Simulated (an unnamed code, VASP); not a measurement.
**P in VASP and in the unnamed code**

File INCAR:

```
SYSTEM = P
ALGO = Normal ; EDIFF = 1E-6
EDIFFG = -0.04 ; ENCUT = 600
GGA = PE ; IBRION = 2
ISIF = 3 ; ISMEAR = 0
LASPH = .True. ; LCHARG = .False.
LREAL = .False. ; LWAVE = .False.
NELM = 100 ; NSW = 90
PREC = Accurate ; SIGMA = 0.1
```

The input KPOINTS:

```
k-points
0
Gamma
  4 4 6
  0 0 0
```

POSCAR

```
P
1.0
    2.3005475900     -4.9065908100      0.0000000000
    2.3005475900      4.9065908100      0.0000000000
    0.0000000000      0.0000000000      3.2698254600
P
6
Direct
    0.1019200500      0.3216338200      0.5000000000
    0.8980799500      0.6783661800      0.5000000000
    0.3216338200      0.1019200500      0.5000000000
    0.6783661800      0.8980799500      0.5000000000
    0.0000000000      0.5000000000      0.0000000000
    0.5000000000      0.0000000000      0.0000000000
```

Input for the unnamed code:

```yaml
crystal:
  lattice:
    - [2.30054759, -4.90659081, 0.0]
    - [2.30054759, 4.90659081, 0.0]
    - [0.0, 0.0, 3.26982546]
  atoms:
    - { symbol: P, position: [0.10192005, 0.32163382, 0.5] }
    - { symbol: P, position: [0.89807995, 0.67836618, 0.5] }
    - { symbol: P, position: [0.32163382, 0.10192005, 0.5] }
    - { symbol: P, position: [0.67836618, 0.89807995, 0.5] }
    - { symbol: P, position: [0.0, 0.5, 0.0] }
    - { symbol: P, position: [0.5, 0.0, 0.0] }
basis:
  ecutwfc: 420
kpoints:
  mp_grid: { grid: [4, 4, 6] }
hamiltonian:
  xc: pbe
scf:
  occupations: { method: gaussian, width: 0.1 }
  lower_state_search: "off"
output:
  forces: true
  stress: true
  eigenvalues: true
relax:
  adjacent_minimum: "off"
  f_tol: 0.04
  max_steps: 70
  cell: { stress_tol: 0.4 }
```

Alike in both runs: task relaxation of cell and atoms; functional PBE; k mesh 4 × 4 × 6; occupations gaussian, width 0.1 eV; no spin polarisation.

|  | VASP | unnamed code |
| --- | --- | --- |
| version | VASP 6.6.1 | unnamed code |
| potentials or method | VASP PAW PBE potentials, release 64 (P), cutoff 600 eV | scalar-relativistic, plane waves, PAW |
| valence electrons in the cell | 30 | 30 |

The unnamed code gave:

| Property | Result |
| --- | --- |
| gap on the k mesh at the Fermi level, each at its own relaxed structure (eV) | none |
| relaxed volume (Å³/atom) | 15.98 |
| relaxed cell length with the largest relative difference (Å) | 6.079 |

Task: Which values does VASP return?

Result: gap on the k mesh at the Fermi level, each at its own relaxed structure (eV): none; relaxed volume (Å³/atom): 15.94; relaxed cell length with the largest relative difference (Å): 6.067.

A gap of «none» marks a metal or a gap that the smearing closes.

The k mesh is coarse, so the values compare programs but aren't converged. Noted on VASP's run: the volume moved by over 15 %.

How long it took:

- unnamed code: 19 s of wall time on 1 thread of an Intel Xeon 6975P-C (Granite Rapids), started by `dft run input.yaml --threads 1 --pin off --max-ram 2560MiB --backend cpu --events-out ev --progress --plain --runs-dir out`.

Each time is that of a single run on a host shared with other jobs, which can slow it. The unnamed code's time covers its whole relaxation, of 11 steps. The unnamed code was a development build. These times show the scale of the cost.
